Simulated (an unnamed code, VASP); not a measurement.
# Two plane-wave programs on Si3BTe2

```
Si B Te
1.0
     5.16999    0.00000    0.00000
    -2.58500    4.47734    0.00000
     0.00000    0.00000    5.61354
Si B Te
3 1 2
Direct
  0.50000 0.00000 0.50000
  0.50000 0.50000 0.50000
  0.00000 0.50000 0.50000
  0.00000 0.00000 0.00000
  0.33333 0.66667 0.00000
  0.66667 0.33333 0.00000
```

Change from the starting cell: species swapped into the LuB2Ru3 type (P6/mmm, No. 191).

Alike in both runs: functional PBE; k mesh 6 × 6 × 10; occupations gaussian, width 0.1 eV; no spin polarisation.

The unnamed code relaxed the structure, and its values are those at the end. VASP's run is a single point on that final structure, the one shown.

|  | VASP | unnamed code |
| --- | --- | --- |
| version | VASP 6.6.1 | unnamed code |
| potentials or method | VASP PAW PBE potentials, release 64 (Si, B, Te) | scalar-relativistic, plane waves, PAW |
| plane-wave cutoff (eV) | 520 | 420 |
| valence electrons in the cell | 27 | 47 |

|  | VASP | unnamed code | unnamed code less VASP |
| --- | --- | --- | --- |
| gap on the k mesh at the Fermi level (eV) | none | none | - |
| pressure (GPa) | 0.0 | 0.0 | +0.03 |

A gap of «none» marks a metal or a gap that the smearing closes. With one functional, cell and mesh, what is left measures potentials, basis and numerics. VASP's potentials hold 27 valence electrons a cell and the unnamed code's 47, so a difference there can come from the potentials and not from the codes.

Neither program's run includes spin-orbit coupling.

Time and hardware:

|  | unnamed code | VASP |
| --- | --- | --- |
| wall time | 120 s | not given |
| run on | 1 thread | 1 core |
| processor | Intel Xeon 6975P-C (Granite Rapids) | AMD EPYC 9R45 (Zen 5) |
| launch command | `dft run input.yaml --threads 1 --pin off --max-ram 2560MiB --backend cpu --events-out ev --progress --plain --runs-dir out` | `mpirun -np 1 vasp_std > vasp.out` |

Each run was timed once on a host shared with other jobs, which can slow it. The unnamed code's time covers its whole relaxation, of 18 steps. The unnamed code was a development build. These times show the scale of the cost.
